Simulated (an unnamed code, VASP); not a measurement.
## Ga2GeSe2: VASP beside the unnamed code

Contents of INCAR:

```
SYSTEM = Ga2GeSe2
ALGO = Normal
EDIFF = 1E-6
ENCUT = 520
GGA = PE
ISIF = 2
ISMEAR = 0
LASPH = .TRUE.
LCHARG = .FALSE.
LREAL = .FALSE.
LWAVE = .FALSE.
NBANDS = 34
NELM = 60
PREC = Accurate
SIGMA = 0.1
```

Contents of KPOINTS:

```
k-points
0
G
  12 12 4
  0 0 0
```

Contents of POSCAR:

```
Ga2GeSe2
1.0
    3.7074605011      0.0000000000      0.0000000000
   -1.8537302506      3.2107549775      0.0000000000
    0.0000000000      0.0000000000      9.8549853557
Ga Ge Se
2 1 2
Direct
    0.3333333333      0.6666666667      0.1963048209
    0.6666666667      0.3333333333      0.8036951791
    0.0000000000      0.0000000000      0.0000000000
    0.3333333333      0.6666666667      0.6720863700
    0.6666666667      0.3333333333      0.3279136300
```

Input for the unnamed code:

```yaml
crystal:
  lattice:
    - [3.7074605011, 0.0, 0.0]
    - [-1.8537302506, 3.2107549775, 0.0]
    - [0.0, 0.0, 9.8549853557]
  atoms:
    - { symbol: Ga, position: [0.3333333333, 0.6666666667, 0.1963048209] }
    - { symbol: Ga, position: [0.6666666667, 0.3333333333, 0.8036951791] }
    - { symbol: Ge, position: [0.0, 0.0, 0.0] }
    - { symbol: Se, position: [0.3333333333, 0.6666666667, 0.67208637] }
    - { symbol: Se, position: [0.6666666667, 0.3333333333, 0.32791363] }
basis:
  ecutwfc: 420
kpoints:
  mp_grid: { grid: [12, 12, 4] }
  band_path:
    path:
      - [[0.0, 0.0, 0.0], [0.5, 0.0, 0.0], [0.33333333, 0.33333333, 0.0], [0.0, 0.0, 0.0], [0.0, 0.0, 0.5], [0.5, 0.0, 0.5], [0.33333333, 0.33333333, 0.5], [0.0, 0.0, 0.5]]
      - [[0.5, 0.0, 0.5], [0.5, 0.0, 0.0]]
      - [[0.33333333, 0.33333333, 0.5], [0.33333333, 0.33333333, 0.0]]
    npoints: 14
hamiltonian:
  xc: pbe
scf:
  occupations: { method: gaussian, width: 0.1 }
  n_extra_bands: 12
output:
  forces: true
  stress: true
  eigenvalues: true
  populations: true
  dos: { projected: true, de: 0.02, nscf_kmesh: { grid: [15, 15, 5] } }
  bader: true
  write_density: true
  write_potential: true
  elf: true
  volumetric_format: npy
```

Alike in both runs: task single point; functional PBE; k mesh 12 × 12 × 4; occupations gaussian, width 0.1 eV; no spin polarisation.

|  | VASP | unnamed code |
| --- | --- | --- |
| version | VASP 6.6.1 | unnamed code |
| potentials or method | VASP PAW PBE potentials, release 64 (Ga_d, Ge_d, Se) | scalar-relativistic, plane waves, PAW |
| plane-wave cutoff (eV) | 520 | 420 |
| valence electrons in the cell | 52 | 72 |

The unnamed code gave:

* gap on the k mesh at the Fermi level (eV): none
* pressure (GPa): 0.0
* rms of the force components (eV/Å): 0.001

Q: Which values does VASP return?

A: gap on the k mesh at the Fermi level (eV): none; pressure (GPa): 0.1; rms of the force components (eV/Å): 0.012.

Atom by atom the forces differ by 0.011 eV/Å (rms over components). A gap of «none» marks a metal or a gap that the smearing closes. With one functional, cell and mesh, what is left measures potentials, basis and numerics. VASP's potentials hold 52 valence electrons a cell and the unnamed code's 72, so a difference there can come from the potentials and not from the codes.

Run times:

|  | VASP | unnamed code |
| --- | --- | --- |
| wall time | not given | 159 s |
| run on | 1 core | 1 thread |
| processor | Intel Xeon 8259CL | Intel Xeon at 2.5 GHz (Skylake/Cascade Lake) |
| launch command | `mpirun -np 1 vasp_std > vasp.out` | `dft run input.yaml --threads 1 --pin off --max-ram 2560MiB --backend cpu --events-out ev --progress --plain --runs-dir out` |

Each run was timed once on a shared host, so it is rough. A time includes anything else that the run computed. The unnamed code was a development build. These times show the scale of the cost.
